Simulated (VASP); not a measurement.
# Cr (Im-3m) in VASP: notebook, part 2 of 2

VASP 6.6.1. Earlier steps stand in the parts before.

**3. Relaxation of cell and atoms, LDA**

INCAR reads:

```
SYSTEM = Cr
ALGO = Fast ; EDIFF = 1E-7
EDIFFG = -0.005 ; ENCUT = 600
GGA = CA ; IBRION = 2
ISIF = 3 ; ISMEAR = 0
LASPH = .TRUE. ; LCHARG = .FALSE.
LREAL = .FALSE. ; LWAVE = .FALSE.
NELM = 100 ; NSW = 100
PREC = Accurate ; SIGMA = 0.1
```

KPOINTS reads:

```
k-points
0
G
  20 20 20
  0 0 0
```

POSCAR reads:

```
Cr
1.0
   -1.3950595327      1.3950595327      1.3950595327
    1.3950595327     -1.3950595327      1.3950595327
    1.3950595327      1.3950595327     -1.3950595327
Cr
1
Direct
    0.0000000000      0.0000000000      0.0000000000
```

Potentials or basis: VASP PAW LDA potentials, release 64 (Cr_pv).

Started as:

```sh
$ cat potpaw_LDA.64/Cr_pv/POTCAR > POTCAR
$ mpirun -np 1 vasp_std > vasp.out
```

OUTCAR:

```text
SYSTEM = Cr
   EDIFF = 1E-7
   EDIFFG = -0.005
   ENCUT = 600
   GGA = CA
   IBRION = 2
   ISIF = 3
   ISMEAR = 0
   LASPH = .TRUE.
   LREAL = .FALSE.
   NELM = 100
   NSW = 100
   PREC = Accurate

 ion  position               nearest neighbor table
   1  0.000  0.000  0.000-

  LATTYP: Found a body centered cubic cell.
 ALAT       =     2.7901190654

  Lattice vectors:

 A1 = (  -1.3950595327,   1.3950595327,   1.3950595327)
 A2 = (   1.3950595327,  -1.3950595327,   1.3950595327)
 A3 = (   1.3950595327,   1.3950595327,  -1.3950595327)

Analysis of symmetry for initial positions (statically):
=====================================================================
 Subroutine PRICEL returns:
 Original cell was already a primitive cell.

 Routine SETGRP: Setting up the symmetry group for a
 body centered cubic supercell.

 Subroutine GETGRP returns: Found 48 space group operations
 (whereof 48 operations were pure point group operations)
 out of a pool of 48 trial point group operations.

The static configuration has the point symmetry O_h .

Analysis of symmetry for dynamics (positions and initial velocities):
=====================================================================
 Subroutine PRICEL returns:
 Original cell was already a primitive cell.

 Routine SETGRP: Setting up the symmetry group for a
 body centered cubic supercell.

 Subroutine GETGRP returns: Found 48 space group operations
 (whereof 48 operations were pure point group operations)
 out of a pool of 48 trial point group operations.

The dynamic configuration has the point symmetry O_h .

 Subroutine INISYM returns: Found 48 space group operations
 (whereof 48 operations are pure point group operations),
 and found     1 'primitive' translations

[... 122 lines left out ...]
   LRPA    =     F    only Hartree local field effects (RPA)
 conjugate gradient relaxation of ions
 non-spin polarized calculation
 RMM-DIIS sequential band-by-band and
 Gauss-broadening in eV      SIGMA  =   0.10
  energy-cutoff  :      600.00
  volume of cell :       10.86
 maximum number of plane-waves:       374
   NGX =  9   NGY =  9   NGZ =  9

--------------------------------------- Ionic step        1  -------------------------------------------

 number of electron      12.0000008 magnetization

 Free energy of the ion-electron system (eV)
  ---------------------------------------------------
  ext. energy  EPLUGINS =         0.00000000
  ---------------------------------------------------
  free energy    TOTEN  =       -10.63207139 eV

  energy without entropy =      -10.62871105  energy(sigma->0) =      -10.63039122

------------------------ aborting loop because EDIFF is reached ----------------------------------------

  FORCE on cell =-STRESS in cart. coord.  units (eV):
  Direction    XX          YY          ZZ          XY          YZ          ZX
  --------------------------------------------------------------------------------------
  -------------------------------------------------------------------------------------
  Total       -0.0379701     -0.0379701     -0.0379701      0.0000000      0.0000000      0.0000000
  in kB       -5.6016239     -5.6016239     -5.6016239      0.0000000      0.0000000      0.0000000
  external PRESSURE =      -5.6016239 kB  Pullay stress =       0.0000000 kB
[... 57 lines left out ...]
--------------------------------------- Ionic step        3  -------------------------------------------

 number of electron      12.0000008 magnetization

 Free energy of the ion-electron system (eV)
  ---------------------------------------------------
  ext. energy  EPLUGINS =         0.00000000
  ---------------------------------------------------
  free energy    TOTEN  =       -10.63210828 eV

  energy without entropy =      -10.62874620  energy(sigma->0) =      -10.63042724

 E-fermi :  11.7464     XC(G=0): -14.3783

 val. band max:       11.7365843536   @ k =   0.1000   0.0500   0.0500
 cond. band min:      11.7665152702   @ k =   0.1500   0.0500  -0.0000
 fundamental gap:      0.0299309166
 Fermi energy:        11.7463672870

 k-point     1 :       0.0000    0.0000    0.0000
  band No.  band energies     occupation
      1     -30.5147      2.00000
      2     -30.5147      2.00000
      3     -30.5147      2.00000
      4       3.7280      2.00000
      5      10.7233      2.00000
      6      10.7233      2.00000
      7      10.7233      2.00000
      8      12.9023      0.00000
      9      12.9023      0.00000
     10      17.1141      0.00000
[... 287 lines left out ...]
 k-point    24 :       0.2500    0.1000    0.0000
  band No.  band energies     occupation
      1     -31.2935      2.00000
      2     -30.7632      2.00000
      3     -30.5595      2.00000
      4       6.9614      2.00000
      5       9.5741      2.00000
      6      10.2090      2.00000
      7      12.5135      0.00000
      8      13.2266      0.00000
      9      13.6680      0.00000
     10      17.1138      0.00000

 [... further k-points ...]
[... 5 lines left out ...]
  --------------------------------------------------------------------------------------
  -------------------------------------------------------------------------------------
  Total       -0.0031806     -0.0031806     -0.0031806     -0.0000000     -0.0000000      0.0000000
  in kB       -0.4700967     -0.4700967     -0.4700967     -0.0000000     -0.0000000      0.0000000
  external PRESSURE =      -0.4700967 kB  Pullay stress =       0.0000000 kB
[... 16 lines left out ...]
  FREE ENERGIE OF THE ION-ELECTRON SYSTEM (eV)
  ---------------------------------------------------
  free  energy   TOTEN  =       -10.6321082828 eV

  energy  without entropy=      -10.6287462014  energy(sigma->0) =      -10.63042724

 reached required accuracy - stopping structural energy minimisation
```

OSZICAR:

```text
N       E                     dE             d eps       ncg     rms          rms(c)
DAV:   1     0.792732397073E+02    0.79273E+02   -0.79965E+03  5152   0.161E+03
[... 24 lines left out ...]
       N       E                     dE             d eps       ncg     rms          rms(c)
DAV:   1    -0.106346416047E+02   -0.26662E-02   -0.50340E-02  5120   0.414E+00    0.409E-01
RMM:   2    -0.106321543877E+02    0.24872E-02   -0.11006E-02  5120   0.141E+00    0.707E-02
RMM:   3    -0.106321293133E+02    0.25074E-04   -0.39694E-04  5136   0.244E-01    0.370E-02
RMM:   4    -0.106321079437E+02    0.21370E-04   -0.45601E-05  5126   0.835E-02    0.698E-03
RMM:   5    -0.106321083261E+02   -0.38246E-06   -0.45743E-06  5130   0.370E-02    0.258E-03
RMM:   6    -0.106321082828E+02    0.43312E-07   -0.54100E-07  4258   0.132E-02
   3 F= -.10632108E+02 E0= -.10630427E+02  d E =-.368917E-04
```

Run time: 84 s. Hardware: 1 thread of Intel Xeon Platinum 8259CL at 2.50GHz (Skylake/Cascade Lake), shared host; peak memory 0.15 GiB.

Results:

| Quantity | Value |
| --- | --- |
| Free energy | -10.6321 eV |
| Relaxed volume | 10.84 Å³/atom |
| Relaxed cell | a = 2.415 Å, b = 2.415 Å, c = 2.415 Å, α = 109.47°, β = 109.47°, γ = 109.47° |
| Space group after relaxing (to 0.1 Å) | Im-3m (No. 229) |
| Energy gained by relaxing | 0.0 meV/atom |
| Ionic steps | 3 |
| Pressure after relaxing | 0.0 GPa |
| Band gap on the k mesh | zero (bands 6 and 7 overlap by 3.70 eV) |

Final structure:
```cif
data_structure
_symmetry_space_group_name_H-M 'P 1'
_symmetry_Int_Tables_number 1
_cell_length_a 2.4148
_cell_length_b 2.4148
_cell_length_c 2.4148
_cell_angle_alpha 109.471
_cell_angle_beta 109.471
_cell_angle_gamma 109.471
_cell_volume 10.84
loop_
_atom_site_label
_atom_site_type_symbol
_atom_site_fract_x
_atom_site_fract_y
_atom_site_fract_z
_atom_site_occupancy
Cr1 Cr 0.00000 0.00000 0.00000 1
```

Caveat: the run has no spin polarisation. Spin polarisation is off, so any magnetic state and its effect on volume and gap are missing.

**4. Single point, LDA**

INCAR reads:

```
ALGO = Fast ; EDIFF = 1E-6
ENCUT = 520 ; GGA = CA
ISIF = 2 ; ISMEAR = 0
ISYM = 0 ; LASPH = T
LCHARG = F ; LREAL = F
LWAVE = F ; NBANDS = 12
NELM = 80 ; PREC = Accurate
SIGMA = 0.1
```

KPOINTS reads:

```
k-points
0
Gamma
  15 15 17
```

POSCAR reads:

```
Cr
1.0
    2.4147516651      0.0000000000      0.0000000000
   -0.8049172217      2.2766497031      0.0000000000
    0.8049172217      1.1383248515      1.9716364784
Cr
1
Direct
    0.0000000000      0.0000000000      0.0000000000
```

Started as:

```sh
$ cat potpaw_LDA.64/Cr_pv/POTCAR > POTCAR
$ mpirun -np 1 vasp_std > vasp.out
```

Wall time 5 min (1 thread of Intel Xeon Platinum 8259CL at 2.50GHz (Skylake/Cascade Lake), shared host); peak memory 0.34 GiB.

Results (log left out):

```yaml
Free_energy: -10.6297 eV
Pressure: 0.0 GPa
Band_gap_on_the_k_mesh: zero (bands 6 and 7 overlap by 3.57 eV)
```

Levels at points of the mesh, in eV from the Fermi level:
```tsv
k point	band 4	band 5	band 6	band 7	band 8	band 9
(0.00, 0.00, 0.00)	-8.03	-1.02	-1.02	-1.02	1.16	1.16
```

Caveat: the run has no spin polarisation. Spin polarisation is off, so any magnetic state and its effect on volume and gap are missing.

**5. The runs side by side**

| task | cell | k mesh | cutoff (eV) | gap on the mesh (eV) | pressure (GPa) |
| --- | --- | --- | --- | --- | --- |
| single point | a = 2.415 Å, angles 109.5°, 1 atom | 20 × 20 × 20 | 520 | none | 0.1 |
| relaxation of cell and atoms | relaxed from a = 2.416 Å, angles 109.5°, 1 atom | 20 × 20 × 20 | 600 | none | 0.0 |
| single point | a = 2.415 Å, angles 70.5, 70.5, 109.5°, 1 atom | 15 × 15 × 17 | 520 | none | 0.0 |

Alike in all rows: level LDA; potentials or basis VASP PAW LDA potentials, release 64 (Cr_pv); no spin polarisation; smearing gaussian 0.1 eV.

Caveats: the run has no spin polarisation.

Absolute energies hang on the potentials; compare differences alone.

The gap in the log of VASP goes by the Fermi energy; the results here count the filled bands.